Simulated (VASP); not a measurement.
Set up this calculation in VASP 6.6.1, as the native input.

```yaml
Task: single point
Functional: PBE
Potentials_or_basis: VASP PAW PBE potentials, release 64 (Sc_sv, N, La)
Cutoff: 600 eV
k_mesh: 6 × 6 × 4
Occupations: fermi-dirac, width 0.02 eV
Spin: no spin polarisation
Dipole_correction: no
Further_INCAR_settings: ALGO = Normal; EDIFF = 1e-06; NBANDS = 24
```

The structure of LaScN2 lies in POSCAR:

```
LaScN2
1.0
    3.5280190703      0.0000000000      0.0000000000
    0.0000000000      3.5280190703      0.0000000000
    0.0000000000      0.0000000000      4.9531177436
Sc N La
1 2 1
Direct
    0.0000000000      0.0000000000      0.0000000000
    0.0000000000      0.0000000000      0.5000000000
    0.5000000000      0.5000000000      0.0000000000
    0.5000000000      0.5000000000      0.5000000000
```

One way to write it, as run:

INCAR

```
PREC = Accurate
ENCUT = 600
EDIFF = 1E-6
ISMEAR = -1
SIGMA = 0.02
LREAL = F
LASPH = T
NELM = 200
ALGO = Normal
ISIF = 2
LWAVE = F
LCHARG = F
GGA = PE
NBANDS = 24
GGA_COMPAT = F
LMAXMIX = 6
```

KPOINTS

```
Automatic mesh
0
Gamma
  6 6 4
```

Potentials or basis: VASP PAW PBE potentials, release 64 (Sc_sv, N, La).

The run is started by

```sh
$ cat potpaw_PBE.64/Sc_sv/POTCAR potpaw_PBE.64/N/POTCAR potpaw_PBE.64/La/POTCAR > POTCAR
$ mpirun -np 1 vasp_std > vasp.out
```

It gave:

```yaml
Pressure: 0.5 GPa
Band_gap_on_the_k_mesh: zero (bands 16 and 17 overlap by 0.25 eV)
```

Caveat: semilocal functionals underestimate gaps, and a narrow one can read as zero; spin-orbit coupling is left out, which moves the levels of the heavy elements.

Run time: 110 s on 1 thread of Intel Xeon 8481C, on a shared host, peak memory 0.23 GiB.
